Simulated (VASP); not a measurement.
# MgTe (F-43m) in VASP: notebook

Runs on MgTe. Level: PBEsol. Tasks: single point, relaxation of cell and atoms.

Program: VASP 6.6.1. These are calculated values, not measurements. Logs are shortened: lines on timing, memory, paths and dates and some standing lists are left out, and cuts for length are marked.

### 1 The cell of the first run

It takes space group F-43m (No. 216, cubic). The conventional cell has a = 6.439 Å, b = 6.439 Å, c = 6.439 Å, α = 90.00°, β = 90.00°, γ = 90.00°. Within 3.7 Å of Mg (site symmetry -43m) lie 4 Te at 2.79 Å. Te (site symmetry -43m) has 4 Mg at 2.79 Å within 3.7 Å.

### 2 Single point, PBEsol

Contents of INCAR:

```
  PREC = Accurate
  ENCUT = 600
  EDIFF = 1E-6
  ISMEAR = 0
  SIGMA = 0.02
  LREAL = False
  LASPH = True
  NELM = 120
  ALGO = Normal
  ISIF = 2
  LWAVE = False
  LCHARG = False
  GGA = PS
  NBANDS = 11
  ISYM = 0
  GGA_COMPAT = False
```

Contents of KPOINTS:

```
Automatic mesh
0
Gamma
  8 8 8
  0.5 0.5 0.5
```

Contents of POSCAR:

```
MgTe
1.0
    0.0000000000      3.2194288301      3.2194288301
    3.2194288301      0.0000000000      3.2194288301
    3.2194288301      3.2194288301      0.0000000000
Mg Te
1 1
Direct
    0.0000000000      0.0000000000      0.0000000000
    0.7500000000      0.7500000000      0.7500000000
```

Potentials or basis: VASP PAW PBE potentials, release 64 (Mg, Te).

On the command line:

```bash
$ cat potpaw_PBE.64/Mg/POTCAR potpaw_PBE.64/Te/POTCAR > POTCAR
$ mpirun -np 1 vasp_std > vasp.out
```

OUTCAR:

```text
PREC = Accurate
   ENCUT = 600
   EDIFF = 1E-6
   ISMEAR = 0
   LREAL = False
   LASPH = True
   NELM = 120
   ISIF = 2
   GGA = PS
   ISYM = 0

 ion  position               nearest neighbor table
   1  0.000  0.000  0.000-   2 2.79   2 2.79   2 2.79   2 2.79
   2  0.750  0.750  0.750-   1 2.79   1 2.79   1 2.79   1 2.79

IMPORTANT INFORMATION: All symmetrisations will be switched off!
NOSYMM: (Re-)initialisation of all symmetry stuff for point group C_1.

----------------------------------------------------------------------------------------

                                     Primitive cell

  volume of cell :      66.7370

  direct lattice vectors                    reciprocal lattice vectors
     0.000000000  3.219428830  3.219428830    -0.155307052  0.155307052  0.155307052
     3.219428830  0.000000000  3.219428830     0.155307052 -0.155307052  0.155307052
     3.219428830  3.219428830  0.000000000     0.155307052  0.155307052 -0.155307052

  length of vectors
     4.552959915  4.552959915  4.552959915     0.268999704  0.268999704  0.268999704

  position of ions in fractional coordinates (direct lattice)
     0.000000000  0.000000000  0.000000000
     0.750000000  0.750000000  0.750000000

  ion indices of the primitive-cell ions
   primitive index   ion index
                 1           1
                 2           2

----------------------------------------------------------------------------------------

 KPOINTS: Automatic mesh

Automatic generation of k-mesh.
 Grid dimensions read from file:
 generate k-points for:    8    8    8

 Generating k-lattice:

  Cartesian coordinates                     Fractional coordinates (reciprocal lattice)
    -0.019413381  0.019413381  0.019413381     0.125000000  0.000000000  0.000000000
     0.019413381 -0.019413381  0.019413381     0.000000000  0.125000000  0.000000000
     0.019413381  0.019413381 -0.019413381     0.000000000  0.000000000  0.125000000

  Length of vectors
     0.033624963  0.033624963  0.033624963

  Shift w.r.t. Gamma in fractional coordinates (k-lattice)
     0.500000000  0.500000000  0.500000000

 Subroutine IBZKPT returns following result:
 ===========================================

 Found   1024 irreducible k-points:

 Following reciprocal coordinates:
            Coordinates               Weight
  0.062500  0.062500  0.062500      2.000000
  0.062500  0.000000  0.000000      2.000000
  0.000000  0.000000 -0.062500      2.000000
[... 47 lines left out ...]
   ISYM   =      0    0-nonsym 1-usesym 2-fastsym
   POTIM  = 0.5000    time-step for ionic-motion
   TEBEG  =    0.0;   TEEND  =   0.0 temperature during run
   PSTRESS=    0.0 pullay stress
   NELECT =       8.0000    total number of electrons
   NUPDOWN=      -1.0000    fix difference up-down
   EMIN   =  10.00;   EMAX   =-10.00  energy-range for DOS
   EFERMI =   0.00;   METHOD = LEGACY
   ISMEAR =     0;   SIGMA  =   0.02  broadening in eV -4-tet -1-fermi 0-gaus
   EFERMI_NEDOS =   21; number of points for ismear=-14 and -15
   IALGO  =     38    algorithm
   IMIX   =      4    mixing-type and parameters
     AMIX     =   0.40;   BMIX     =  1.00
     AMIX_MAG =   1.60;   BMIX_MAG =  1.00
  volume/ion in A,a.u.               =      33.37       225.18
  Fermi-wavevector in a.u.,A,eV,Ry     =   0.807203  1.525392  8.865235  0.651576
  Thomas-Fermi vector in A             =   1.915778
   LORBIT       =      0    0 simple, 1 ext, 2 COOP (PROOUT), +10 PAW based schemes
   GGA     = PS    functional components
   LHFCALC =     F    Hartree Fock is set to
   AEXX    =    0.0000 exact exchange contribution
   IVDW    =     0    specifies the selected vdW correction
   LEPSILON=     F    determine dielectric tensor
   LRPA    =     F    only Hartree local field effects (RPA)
 non-spin polarized calculation
 Gauss-broadening in eV      SIGMA  =   0.02
  energy-cutoff  :      600.00
  volume of cell :       66.74
 maximum number of plane-waves:      2241
   NGX = 19   NGY = 19   NGZ = 19

 number of electron       8.0000000 magnetization

 Free energy of the ion-electron system (eV)
  ---------------------------------------------------
  ext. energy  EPLUGINS =         0.00000000
  ---------------------------------------------------
  free energy    TOTEN  =        -6.89322200 eV

  energy without entropy =       -6.89322200  energy(sigma->0) =       -6.89322200

 E-fermi :   1.9401     XC(G=0):  -8.0440

 val. band max:        1.8405643997   @ k =   0.0000   0.0625   0.0000
 cond. band min:       4.4364740209   @ k =   0.0625   0.0625   0.0625
 fundamental gap:      2.5959096212
 Fermi energy:         1.9401497603

 k-point     1 :       0.0625    0.0625    0.0625
  band No.  band energies     occupation
      1      -8.3723      2.00000
      2       1.6087      2.00000
      3       1.8406      2.00000
      4       1.8406      2.00000
      5       4.4365      0.00000
      6       7.2506      0.00000
      7       7.3399      0.00000
      8       7.3399      0.00000
      9      10.2461      0.00000
     10      10.2461      0.00000
     11      10.6847      0.00000
[... 309 lines left out ...]
 k-point    24 :       0.2500    0.0000   -0.0625
  band No.  band energies     occupation
      1      -8.0629      2.00000
      2      -0.3477      2.00000
      3       1.3990      2.00000
      4       1.6562      2.00000
      5       5.4180      0.00000
      6       7.5198      0.00000
      7       7.5860      0.00000
      8       8.0581      0.00000
      9       9.5419      0.00000
     10      10.3692      0.00000
     11      10.9216      0.00000

 [... further k-points ...]

------------------------ aborting loop because EDIFF is reached ----------------------------------------

  FORCE on cell =-STRESS in cart. coord.  units (eV):
  Direction    XX          YY          ZZ          XY          YZ          ZX
  --------------------------------------------------------------------------------------
  -------------------------------------------------------------------------------------
  Total        0.0157012      0.0157014      0.0157011     -0.0000001      0.0000007     -0.0000000
  in kB        0.3769436      0.3769492      0.3769428     -0.0000025      0.0000163     -0.0000007
  external PRESSURE =       0.3769452 kB  Pullay stress =       0.0000000 kB

 VOLUME and BASIS-vectors are now :
 -----------------------------------------------------------------------------
  energy-cutoff  :      600.00
  volume of cell :       66.74
      direct lattice vectors                 reciprocal lattice vectors
     0.000000000  3.219428830  3.219428830    -0.155307052  0.155307052  0.155307052
     3.219428830  0.000000000  3.219428830     0.155307052 -0.155307052  0.155307052
     3.219428830  3.219428830  0.000000000     0.155307052  0.155307052 -0.155307052

 POSITION                                       TOTAL-FORCE (eV/Angst)
 -----------------------------------------------------------------------------------
      0.00000      0.00000      0.00000         0.000000     -0.000000      0.000000
      4.82914      4.82914      4.82914        -0.000000      0.000000     -0.000000
 -----------------------------------------------------------------------------------
    total drift:                               -0.000000      0.000000     -0.000000

  FREE ENERGIE OF THE ION-ELECTRON SYSTEM (eV)
  ---------------------------------------------------
  free  energy   TOTEN  =        -6.8932220015 eV

  energy  without entropy=       -6.8932220015  energy(sigma->0) =       -6.89322200
```

OSZICAR:

```text
N       E                     dE             d eps       ncg     rms          rms(c)
DAV:   1     0.234729741437E+02    0.23473E+02   -0.31871E+03 22552   0.611E+02
DAV:   2    -0.540487922287E+01   -0.28878E+02   -0.27545E+02 27191   0.847E+01
DAV:   3    -0.708387577103E+01   -0.16790E+01   -0.16761E+01 28222   0.224E+01
DAV:   4    -0.710782511159E+01   -0.23949E-01   -0.23948E-01 27142   0.317E+00
DAV:   5    -0.710839513293E+01   -0.57002E-03   -0.57002E-03 27589   0.468E-01    0.274E+00
DAV:   6    -0.692566834644E+01    0.18273E+00   -0.30478E-01 23980   0.186E+00    0.175E+00
DAV:   7    -0.689233876129E+01    0.33330E-01   -0.18772E-01 25522   0.153E+00    0.881E-01
DAV:   8    -0.689325239323E+01   -0.91363E-03   -0.86455E-03 24289   0.441E-01    0.147E-01
DAV:   9    -0.689316082080E+01    0.91572E-04   -0.46277E-04 26788   0.101E-01    0.820E-02
DAV:  10    -0.689322659056E+01   -0.65770E-04   -0.10713E-04 25057   0.501E-02    0.231E-02
DAV:  11    -0.689322145718E+01    0.51334E-05   -0.21735E-05 26812   0.163E-02    0.576E-03
DAV:  12    -0.689322200152E+01   -0.54434E-06   -0.16286E-06 25657   0.644E-03
   1 F= -.68932220E+01 E0= -.68932220E+01  d E =-.150563E-14
```

Run time: 16 min. Hardware: 1 thread of Intel Xeon 8259CL, shared host; peak memory 1.1 GiB.

Results:

| Quantity | Value |
| --- | --- |
| Free energy | -6.8932 eV |
| Pressure | 0.0 GPa |
| Band gap on the k mesh | 2.60 eV |

Levels at points of the mesh, in eV from the valence-band top:
```tsv
k point	band 1	band 2	band 3	band 4	band 5	band 6	band 7	band 8
(0.06, 0.06, 0.06)	-10.21	-0.23	0.00	0.00	2.60	5.41	5.50	5.50
```

Caveat: the PAW data sets were made with another functional, which shifts forces and pressure a little; spin-orbit coupling is left out, which moves the levels of the heavy elements; a shifted mesh leaves out Γ, where band edges can lie.

### 3 Relaxation of cell and atoms, PBEsol

Contents of INCAR:

```
ALGO = Normal
EDIFF = 1E-7
EDIFFG = -0.015
ENCUT = 600
GGA = PS
GGA_COMPAT = False
IBRION = 2
ISIF = 3
ISMEAR = 0
LASPH = True
LCHARG = False
LREAL = False
LWAVE = False
NELM = 120
NELMIN = 4
NSW = 80
PREC = Accurate
SIGMA = 0.1
```

Contents of KPOINTS:

```
k-points
0
Gamma
  6 6 6
```

Contents of POSCAR:

```
MgTe
1.0
    6.4388576602      0.0000000000      6.4388576602
    6.4388576602      6.4388576602      0.0000000000
    0.0000000000      6.4388576602      6.4388576602
Mg Te
8 8
Direct
    0.5000000000      0.5000000000      0.0000000000
    0.5000000000      0.0000000000      0.0000000000
    0.0000000000      0.5000000000      0.0000000000
    0.0000000000      0.0000000000      0.0000000000
    0.5000000000      0.5000000000      0.5000000000
    0.5000000000      0.0000000000      0.5000000000
    0.0000000000      0.5000000000      0.5000000000
    0.0000000000      0.0000000000      0.5000000000
    0.3750000000      0.3750000000      0.3750000000
    0.3750000000      0.8750000000      0.3750000000
    0.8750000000      0.3750000000      0.3750000000
    0.8750000000      0.8750000000      0.3750000000
    0.3750000000      0.3750000000      0.8750000000
    0.3750000000      0.8750000000      0.8750000000
    0.8750000000      0.3750000000      0.8750000000
    0.8750000000      0.8750000000      0.8750000000
```

Potentials or basis: VASP PAW PBE potentials, release 64 (Mg, Te).

On the command line:

```bash
$ cat potpaw_PBE.64/Mg/POTCAR potpaw_PBE.64/Te/POTCAR > POTCAR
$ mpirun -np 1 vasp_std > vasp.out
```

OUTCAR:

```text
EDIFF = 1E-7
   EDIFFG = -0.015
   ENCUT = 600
   GGA = PS
   IBRION = 2
   ISIF = 3
   ISMEAR = 0
   LASPH = True
   LREAL = False
   NELM = 120
   NELMIN = 4
   NSW = 80
   PREC = Accurate

 ion  position               nearest neighbor table
   1  0.500  0.500  0.000-   9 2.79  13 2.79  14 2.79  15 2.79
   2  0.500  0.000  0.000-  10 2.79  13 2.79  14 2.79  16 2.79
   3  0.000  0.500  0.000-  11 2.79  13 2.79  15 2.79  16 2.79
   4  0.000  0.000  0.000-  12 2.79  14 2.79  15 2.79  16 2.79
   5  0.500  0.500  0.500-   9 2.79  10 2.79  11 2.79  13 2.79
   6  0.500  0.000  0.500-   9 2.79  10 2.79  12 2.79  14 2.79
[... 8 lines left out ...]
  15  0.875  0.375  0.875-   1 2.79   3 2.79   4 2.79   7 2.79
  16  0.875  0.875  0.875-   2 2.79   3 2.79   4 2.79   8 2.79
[... 6 lines left out ...]
 A1 = (   6.4388576602,   0.0000000000,   6.4388576602)
 A2 = (   6.4388576602,   6.4388576602,   0.0000000000)
 A3 = (   0.0000000000,   6.4388576602,   6.4388576602)

Analysis of symmetry for initial positions (statically):
=====================================================================
 Subroutine PRICEL returns following result:

  LATTYP: Found a face centered cubic cell.
 ALAT       =     6.4388576602

[... 191 lines left out ...]
      3      -7.7870      2.00000
      4      -7.7870      2.00000
      5      -7.7870      2.00000
      6      -7.5811      2.00000
[... 693 lines left out ...]
     40       6.2358      0.00000
     41       6.4019      0.00000

------------------------ aborting loop because EDIFF is reached ----------------------------------------

  FORCE on cell =-STRESS in cart. coord.  units (eV):
  Direction    XX          YY          ZZ          XY          YZ          ZX
  --------------------------------------------------------------------------------------
  -------------------------------------------------------------------------------------
  Total        0.1014548      0.1014548      0.1014548     -0.0000000      0.0000000     -0.0000000
  in kB        0.3044577      0.3044577      0.3044577     -0.0000000      0.0000000     -0.0000000
  external PRESSURE =       0.3044577 kB  Pullay stress =       0.0000000 kB

 VOLUME and BASIS-vectors are now :
 -----------------------------------------------------------------------------
  energy-cutoff  :      600.00
  volume of cell :      533.90
      direct lattice vectors                 reciprocal lattice vectors
     6.438857660  0.000000000  6.438857660     0.077653526 -0.077653526  0.077653526
     6.438857660  6.438857660  0.000000000     0.077653526  0.077653526 -0.077653526
     0.000000000  6.438857660  6.438857660    -0.077653526  0.077653526  0.077653526

 POSITION                                       TOTAL-FORCE (eV/Angst)
 -----------------------------------------------------------------------------------
      6.43886      3.21943      3.21943         0.000000      0.000000     -0.000000
      3.21943      0.00000      3.21943         0.000000      0.000000     -0.000000
      3.21943      3.21943      0.00000         0.000000      0.000000     -0.000000
      0.00000      0.00000      0.00000         0.000000      0.000000     -0.000000
      6.43886      6.43886      6.43886         0.000000      0.000000     -0.000000
      3.21943      3.21943      6.43886         0.000000      0.000000     -0.000000
[... 8 lines left out ...]
      8.04857      8.04857     11.26800         0.000000     -0.000000      0.000000
     11.26800     11.26800     11.26800        -0.000000     -0.000000      0.000000
 -----------------------------------------------------------------------------------
    total drift:                               -0.000000     -0.000000     -0.000000

  FREE ENERGIE OF THE ION-ELECTRON SYSTEM (eV)
  ---------------------------------------------------
  free  energy   TOTEN  =       -55.1458821991 eV

  energy  without entropy=      -55.1458821991  energy(sigma->0) =      -55.14588220

 reached required accuracy - stopping structural energy minimisation
```

OSZICAR:

```text
N       E                     dE             d eps       ncg     rms          rms(c)
DAV:   1     0.286672981368E+03    0.28667E+03   -0.23256E+04  1312   0.134E+03
DAV:   2    -0.267680355322E+02   -0.31344E+03   -0.30243E+03  1738   0.167E+02
DAV:   3    -0.560454495385E+02   -0.29277E+02   -0.29168E+02  1600   0.552E+01
DAV:   4    -0.568349913708E+02   -0.78954E+00   -0.78848E+00  1580   0.107E+01
DAV:   5    -0.568670279485E+02   -0.32037E-01   -0.32031E-01  1627   0.233E+00    0.775E+00
DAV:   6    -0.554094625922E+02    0.14576E+01   -0.23944E+00  1524   0.398E+00    0.530E+00
DAV:   7    -0.551414700306E+02    0.26799E+00   -0.14936E+00  1491   0.321E+00    0.233E+00
DAV:   8    -0.551450291453E+02   -0.35591E-02   -0.60453E-02  1469   0.816E-01    0.315E-01
DAV:   9    -0.551454477959E+02   -0.41865E-03   -0.18462E-03  1561   0.168E-01    0.133E-01
DAV:  10    -0.551458581487E+02   -0.41035E-03   -0.46718E-04  1462   0.804E-02    0.236E-02
DAV:  11    -0.551458819248E+02   -0.23776E-04   -0.43359E-05  1696   0.212E-02    0.301E-02
DAV:  12    -0.551458814997E+02    0.42509E-06   -0.13009E-05  1453   0.114E-02    0.346E-03
DAV:  13    -0.551458819049E+02   -0.40522E-06   -0.12252E-06  1571   0.295E-03    0.504E-03
DAV:  14    -0.551458821603E+02   -0.25546E-06   -0.11495E-07   964   0.114E-03    0.174E-03
DAV:  15    -0.551458821991E+02   -0.38728E-07   -0.33456E-08   826   0.629E-04
   1 F= -.55145882E+02 E0= -.55145882E+02  d E =-.551459E+02
```

CONTCAR:

```text
MgTe
   1.00000000000000
     6.4388576602000001    0.0000000000000000    6.4388576602000001
     6.4388576602000001    6.4388576602000001    0.0000000000000000
     0.0000000000000000    6.4388576602000001    6.4388576602000001
  Mg              Te
     8     8
Direct
     0.5000000000000000    0.5000000000000000    0.0000000000000000
     0.5000000000000000    0.0000000000000000    0.0000000000000000
     0.0000000000000000    0.5000000000000000    0.0000000000000000
     0.0000000000000000    0.0000000000000000    0.0000000000000000
     0.5000000000000000    0.5000000000000000    0.5000000000000000
     0.5000000000000000    0.0000000000000000    0.5000000000000000
[... 8 lines left out ...]
     0.8750000000000000    0.3750000000000000    0.8750000000000000
     0.8750000000000000    0.8750000000000000    0.8750000000000000

  0.00000000E+00  0.00000000E+00  0.00000000E+00
  0.00000000E+00  0.00000000E+00  0.00000000E+00
  0.00000000E+00  0.00000000E+00  0.00000000E+00
  0.00000000E+00  0.00000000E+00  0.00000000E+00
  0.00000000E+00  0.00000000E+00  0.00000000E+00
  0.00000000E+00  0.00000000E+00  0.00000000E+00
[... 8 lines left out ...]
  0.00000000E+00  0.00000000E+00  0.00000000E+00
  0.00000000E+00  0.00000000E+00  0.00000000E+00
```

It took 23 min on 1 thread of Oxide Virtual Turin-like, shared host; peak memory 1.1 GiB.

Results:

```yaml
Free_energy: -55.1459 eV
Pressure_after_relaxing: 0.0 GPa
Band_gap_on_the_k_mesh: 2.35 eV
```

Final structure:
```
CELL_PARAMETERS angstrom
6.43886 0.00000 6.43886
6.43886 6.43886 0.00000
0.00000 6.43886 6.43886
ATOMIC_POSITIONS crystal
Mg 0.50000 0.50000 0.00000
Mg 0.50000 0.00000 0.00000
Mg 0.00000 0.50000 0.00000
Mg 0.00000 0.00000 0.00000
Mg 0.50000 0.50000 0.50000
Mg 0.50000 0.00000 0.50000
Mg 0.00000 0.50000 0.50000
Mg 0.00000 0.00000 0.50000
Te 0.37500 0.37500 0.37500
Te 0.37500 0.87500 0.37500
Te 0.87500 0.37500 0.37500
Te 0.87500 0.87500 0.37500
Te 0.37500 0.37500 0.87500
Te 0.37500 0.87500 0.87500
Te 0.87500 0.37500 0.87500
Te 0.87500 0.87500 0.87500
```

Levels at points of the mesh, in eV from the valence-band top:
```csv
k point,band 29,band 30,band 31,band 32,band 33,band 34,band 35,band 36
"(0.00, 0.00, 0.00)",-0.43,0.00,0.00,0.00,2.35,2.70,2.70,2.70
"(0.50, 0.00, 0.00)",-0.23,-0.23,-0.23,-0.23,3.41,3.41,3.60,3.60
"(0.50, 0.50, 0.00)",-0.45,-0.45,-0.45,-0.45,3.87,3.87,4.16,4.16
```

Caveat: the relaxation stopped at its first step, so nothing moved; the PAW data sets were made with another functional, which shifts forces and pressure a little; spin-orbit coupling is left out, which moves the levels of the heavy elements. A k mesh can miss the band edges.
